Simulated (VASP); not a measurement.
# In2C in VASP: relaxation of the atoms with PBE

Aim: the relaxation of the atoms of In2C with PBE.

Everything below comes from runs of VASP 6.6.1. Logs are shortened: lines on timing, memory, paths and dates and some standing lists are left out, and cuts for length are marked.

## (1) The cell of the first run

The cell holds a slab with vacuum, 3 atoms: a = 3.390 Å, b = 3.387 Å, c = 18.369 Å, α = 90.00°, β = 90.00°, γ = 120.04°.

## (2) Relaxation of the atoms, PBE

The input, INCAR:

```
SYSTEM = In2C
PREC = Accurate
ENCUT = 520
EDIFF = 1E-7
ISMEAR = 0
SIGMA = 0.1
LREAL = .FALSE.
LASPH = .TRUE.
NELM = 120
ALGO = Normal
ISIF = 2
LWAVE = .FALSE.
LCHARG = .FALSE.
LDIPOL = .TRUE.
IDIPOL = 3
DIPOL = 0.5 0.5 0.339
GGA = PE
IBRION = 2
NSW = 36
EDIFFG = -0.025
GGA_COMPAT = .FALSE.
NELMIN = 4
NELMDL = -8
```

The input, KPOINTS:

```
regular mesh
0
G
  9 9 1
  0 0 0
```

The input, POSCAR:

```
In2C
1.0
    3.3902139325      0.0000000000      0.0000000000
   -1.6951069662      2.9318079055      0.0000000000
    0.0000000000      0.0000000000     18.3692826032
In C
2 1
Selective dynamics
Direct
    0.3342898530      0.6685797059      0.2177548294  F F F
    0.6685668097      0.3371336194      0.3739548654  F F F
    1.0019001430      1.0038002861      0.4240555965  F F T
```

Potentials or basis: VASP PAW PBE potentials, release 64 (In_d, C).

Run with:

```sh
$ cat potpaw_PBE.64/In_d/POTCAR potpaw_PBE.64/C/POTCAR > POTCAR
$ mpirun -np 1 vasp_std > vasp.out
```

OUTCAR:

```text
SYSTEM = In2C
   PREC = Accurate
   ENCUT = 520
   EDIFF = 1E-7
   ISMEAR = 0
   LREAL = .FALSE.
   LASPH = .TRUE.
   NELM = 120
   ISIF = 2
   GGA = PE
   IBRION = 2
   NSW = 36
   EDIFFG = -0.025
   NELMIN = 4
   NELMDL = -8

 ion  position               nearest neighbor table
   1  0.334  0.669  0.218-   2 3.47   2 3.47   2 3.47
   2  0.669  0.337  0.374-   3 2.16   3 2.16   3 2.16   1 3.47   1 3.47   1 3.47
   3  0.002  0.004  0.424-   2 2.16   2 2.16   2 2.16

  Warning from LATTYP: Monoclinic adjustment (A1->A3, A2->A1, A3->A2)!
  LATTYP: Found a base centered orthorhombic cell.
 ALAT       =     3.3902139325
 B/A-ratio  =     1.7295710323
 C/A-ratio  =     5.4183255007

  Lattice vectors:

 A1 = (   1.6951069662,  -2.9318079055,   0.0000000000)
 A2 = (   1.6951069663,   2.9318079055,   0.0000000000)
 A3 = (   0.0000000000,   0.0000000000,  18.3692826032)

Analysis of symmetry for initial positions (statically):
=====================================================================
 Subroutine PRICEL returns:
 Original cell was already a primitive cell.

 Routine SETGRP: Setting up the symmetry group for a
 base centered orthorhombic supercell.

 Subroutine GETGRP returns: Found  2 space group operations
 (whereof  2 operations were pure point group operations)
 out of a pool of  8 trial point group operations.

The static configuration has the point symmetry C_1h.

Analysis of symmetry for dynamics (positions and initial velocities):
=====================================================================
 Subroutine PRICEL returns:
 Original cell was already a primitive cell.

 Routine SETGRP: Setting up the symmetry group for a
 base centered orthorhombic supercell.

 Subroutine GETGRP returns: Found  2 space group operations
 (whereof  2 operations were pure point group operations)
 out of a pool of  8 trial point group operations.

The dynamic configuration has the point symmetry C_1h.

Analysis of constrained symmetry for selective dynamics:
=====================================================================
 Subroutine PRICEL returns:
 Original cell was already a primitive cell.

 Routine SETGRP: Setting up the symmetry group for a
 base centered orthorhombic supercell.

 Subroutine GETGRP returns: Found  2 space group operations
[... 117 lines left out ...]
   EMIN   =  10.00;   EMAX   =-10.00  energy-range for DOS
   EFERMI =   0.00;   METHOD = LEGACY
   ISMEAR =     0;   SIGMA  =   0.10  broadening in eV -4-tet -1-fermi 0-gaus
   EFERMI_NEDOS =   21; number of points for ismear=-14 and -15
   IALGO  =     38    algorithm
   IMIX   =      4    mixing-type and parameters
     AMIX     =   0.40;   BMIX     =  1.00
     AMIX_MAG =   1.60;   BMIX_MAG =  1.00
  volume/ion in A,a.u.               =      60.86       410.71
  Fermi-wavevector in a.u.,A,eV,Ry     =   0.896665  1.694452 10.939199  0.804008
  Thomas-Fermi vector in A             =   2.019152
   LORBIT       =      0    0 simple, 1 ext, 2 COOP (PROOUT), +10 PAW based schemes
   GGA     = PE    functional components
   LHFCALC =     F    Hartree Fock is set to
   AEXX    =    0.0000 exact exchange contribution
   IVDW    =     0    specifies the selected vdW correction
   LEPSILON=     F    determine dielectric tensor
   LRPA    =     F    only Hartree local field effects (RPA)
 conjugate gradient relaxation of ions
 non-spin polarized calculation
 Gauss-broadening in eV      SIGMA  =   0.10
  energy-cutoff  :      520.00
  volume of cell :      182.58
 maximum number of plane-waves:      4941
 NGX is ok and might be reduce to    28
   NGX = 13   NGY = 13   NGZ = 69

--------------------------------------- Ionic step        1  -------------------------------------------

 number of electron      30.0000003 magnetization

 Free energy of the ion-electron system (eV)
  ---------------------------------------------------
  ext. energy  EPLUGINS =         0.00000000
  ---------------------------------------------------
  free energy    TOTEN  =        -9.63321405 eV

  energy without entropy =       -9.61313226  energy(sigma->0) =       -9.62317315

------------------------ aborting loop because EDIFF is reached ----------------------------------------

  FORCE on cell =-STRESS in cart. coord.  units (eV):
  Direction    XX          YY          ZZ          XY          YZ          ZX
  --------------------------------------------------------------------------------------
  -------------------------------------------------------------------------------------
  Total        3.0164187      3.0260399     -1.3003700      0.0000000      0.0184777      0.0000000
  in kB       26.4696007     26.5540283    -11.4109737      0.0000000      0.1621448      0.0000000
  external PRESSURE =      13.8708851 kB  Pullay stress =       0.0000000 kB
[... 98 lines left out ...]
--------------------------------------- Ionic step        4  -------------------------------------------

 number of electron      30.0000003 magnetization

 dipolmoment           0.000000      0.000000      0.118836 electrons x Angstroem

 Free energy of the ion-electron system (eV)
  ---------------------------------------------------
  ext. energy  EPLUGINS =         0.00000000
  ---------------------------------------------------
  free energy    TOTEN  =        -9.79680316 eV

  energy without entropy =       -9.77026295  energy(sigma->0) =       -9.78353306

 E-fermi :  -0.7104     XC(G=0):  -4.1281

 val. band max:       -0.8007001365   @ k =   0.1111   0.4444   0.0000
 cond. band min:      -0.6926868095   @ k =   0.1111   0.0000   0.0000
 fundamental gap:      0.1080133269
 Fermi energy:        -0.7103830878

 k-point     1 :       0.0000    0.0000    0.0000
  band No.  band energies     occupation
      1     -15.5724      2.00000
      2     -15.4399      2.00000
      3     -15.4378      2.00000
      4     -15.3511      2.00000
      5     -15.3511      2.00000
      6     -15.3456      2.00000
[... 505 lines left out ...]
      6     -15.1913      2.00000
[... 11 lines left out ...]
     18       3.1332      0.00000
     19       4.8262      0.00000

 [... further k-points ...]

------------------------ aborting loop because EDIFF is reached ----------------------------------------

 vacuum level on the upper side and lower side of the slab       (xc-potential included)         0.843        -1.239

  FORCE on cell =-STRESS in cart. coord.  units (eV):
  Direction    XX          YY          ZZ          XY          YZ          ZX
  --------------------------------------------------------------------------------------
  -------------------------------------------------------------------------------------
  Total        7.2512765      7.2821573     -0.3605679      0.0000000      0.0228423      0.0000000
  in kB       63.6312182     63.9022028     -3.1640462      0.0000000      0.2004456      0.0000000
  external PRESSURE =      41.4564583 kB  Pullay stress =       0.0000000 kB
[... 18 lines left out ...]
  FREE ENERGIE OF THE ION-ELECTRON SYSTEM (eV)
  ---------------------------------------------------
  free  energy   TOTEN  =        -9.7968031641 eV

  energy  without entropy=       -9.7702629492  energy(sigma->0) =       -9.78353306

 reached required accuracy - stopping structural energy minimisation

 vacuum level on the upper side and lower side of the slab         4.521         2.366
```

CONTCAR:

```text
In2C
   1.00000000000000
     3.3902139325000000    0.0000000000000000    0.0000000000000000
    -1.6951069662000000    2.9318079054999999    0.0000000000000000
     0.0000000000000000    0.0000000000000000   18.3692826031999985
  In              C
     2     1
Selective dynamics
Direct
     0.3342898530000014    0.6685797059000009    0.2177548294000005   F   F   F
     0.6685668097000033    0.3371336193999994    0.3739548654000018   F   F   F
     0.0019001430000003    0.0038002861000024    0.4016579810350952   F   F   T

  0.00000000E+00  0.00000000E+00  0.00000000E+00
  0.00000000E+00  0.00000000E+00  0.00000000E+00
  0.00000000E+00  0.00000000E+00  0.00000000E+00
```

It took 20 min on 1 thread of Intel Xeon 8259CL, shared host; peak memory 0.38 GiB.

Results:

- Free energy: -9.7968 eV
- Energy gained by relaxing: 54.5 meV/atom
- Ionic steps: 4
- Band gap on the k mesh: zero (bands 15 and 16 overlap by 1.63 eV)

Step by step:
| step | energy change (eV) | largest force on free atoms (eV/Å) | pressure (GPa) |
| --- | --- | --- | --- |
| 1 | 0.0000 | 0.8528 | 1.39 |
| 2 | -0.0337 | 0.7852 | 1.67 |
| 3 | -0.1180 | 0.5401 | 2.52 |
| 4 | -0.1636 | 0.0213 | 4.15 |

Final structure:
```
In C
1.0
     3.39021    0.00000    0.00000
    -1.69511    2.93181    0.00000
     0.00000    0.00000   18.36928
In C
2 1
Direct
  0.33429 0.66858 0.21775
  0.66857 0.33713 0.37395
  0.00190 0.00380 0.40166
```

Caveat: spin-orbit coupling is left out, which moves the levels of the heavy elements.

The gap in the log of VASP goes by the Fermi energy; the results here count the filled bands.